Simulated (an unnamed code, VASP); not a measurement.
# Ni: VASP beside the unnamed code

```xyz
1
Lattice="-1.5532 1.5532 1.0981 1.5532 -1.5532 1.0981 1.5532 1.5532 -1.0981" Properties=species:S:1:pos:R:3 pbc="T T T"
Ni    0.0000    0.0000    0.0000
```

Alike in both runs: task single point; functional PBEsol; k mesh 26 × 26 × 26; occupations gaussian, width 0.15 eV; collinear spin.

|  | VASP | unnamed code |
| --- | --- | --- |
| version | VASP 6.6.1 | unnamed code |
| potentials or method | VASP PAW PBE potentials, release 64 (Ni) | scalar-relativistic, plane waves, PAW |
| plane-wave cutoff (eV) | 520 | 420 |
| valence electrons in the cell | 10 | 18 |

The unnamed code gave:

- gap on the k mesh at the Fermi level (eV): none
- pressure (GPa): 8.1
- traceless stress, the component that is largest in VASP (GPa): 39.79
- net moment per atom (μB): 0.60
- size of the moment on the site where the two differ most (μB): 0.63

Task: What did VASP give for the same quantities?

Result: gap on the k mesh at the Fermi level (eV): none; pressure (GPa): 7.9; traceless stress, the component that is largest in VASP (GPa): 39.21; net moment per atom (μB): 0.59; size of the moment on the site where the two differ most (μB): 0.59.

VASP's potentials were made for PBE, not for PBEsol. Site moments also hang on the region over which each program counts them. A gap of «none» marks a metal or a gap that the smearing closes. The functional is the same, so the differences come from potentials, cutoffs and numerics. VASP's potentials hold 10 valence electrons a cell and the unnamed code's 18, so a difference there can come from the potentials and not from the codes.

How long it took:

- unnamed code: 40 s of wall time on 1 thread of an Intel Xeon at 2.7 GHz, started by `dft run input.yaml --threads 1 --pin off --max-ram 2560MiB --backend cpu --events-out ev --progress --plain --runs-dir out`.

Each run was timed once on a host shared with other jobs, which can slow it. A time includes anything else that the run computed. The unnamed code was a development build. These times show the scale of the cost.
